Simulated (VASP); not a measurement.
Input of a VASP 6.6.1 run:

File INCAR:

```
SYSTEM = N
  PREC = Accurate
  ENCUT = 600
  EDIFF = 1E-7
  ISMEAR = 0
  SIGMA = 0.02
  LREAL = .FALSE.
  LASPH = .TRUE.
  NELM = 100
  ALGO = Normal
  ISIF = 3
  LWAVE = .FALSE.
  LCHARG = .FALSE.
  GGA = PS
  IBRION = 2
  NSW = 100
  EDIFFG = -0.005
```

The input KPOINTS:

```
regular mesh
0
G
  6 6 4
  0 0 0
```

Contents of POSCAR:

```
N
1.0
    4.3797825074      0.0000000000      0.0000000000
   -2.1898912537      3.7930029145      0.0000000000
    0.0000000000      0.0000000000      7.3591504548
N
4
Direct
    0.3333333333      0.6666666667      0.3247209582
    0.3333333333      0.6666666667      0.1752790418
    0.6666666667      0.3333333333      0.8247209582
    0.6666666667      0.3333333333      0.6752790418
```

Potentials or basis: VASP PAW PBE potentials, release 64 (N).

Launch:

```bash
$ cat potpaw_PBE.64/N/POTCAR > POTCAR
$ mpirun -np 1 vasp_std > vasp.out
```

Problem. What does it give for the band gap on the k mesh?

Solution. 6.89 eV (least direct gap 7.23 eV).

Problem. What does it give for the space group after relaxing (to 0.1 Å)?

Solution. P6_3/mmc (No. 194).

Problem. Estimate the relaxed volume.

Solution. 26.85 Å³/atom.

Problem. What does it give for the relaxed cell?

Solution. a = 4.245 Å, b = 4.245 Å, c = 6.882 Å, α = 90.00°, β = 90.00°, γ = 120.00°.

Final structure:
```
CELL_PARAMETERS angstrom
4.24495 0.00000 0.00000
-2.12247 3.67623 0.00000
0.00000 0.00000 6.88156
ATOMIC_POSITIONS crystal
N 0.33333 0.66667 0.33072
N 0.33333 0.66667 0.16928
N 0.66667 0.33333 0.83072
N 0.66667 0.33333 0.66928
```

Caveat: the standard files for N, O and F lose accuracy on very short bonds; this functional lacks dispersion, which holds the molecules together, so the pressure and a relaxed volume are unreliable; the PAW data sets were made with another functional, which shifts forces and pressure a little. A k mesh can miss the band edges.

Timing: the PBEsol cell relaxation behind this (4 atoms in its input) needed 12 min of wall time on one MPI rank of Intel Xeon Platinum 8259CL (Skylake/Cascade Lake). The host was shared with other jobs.
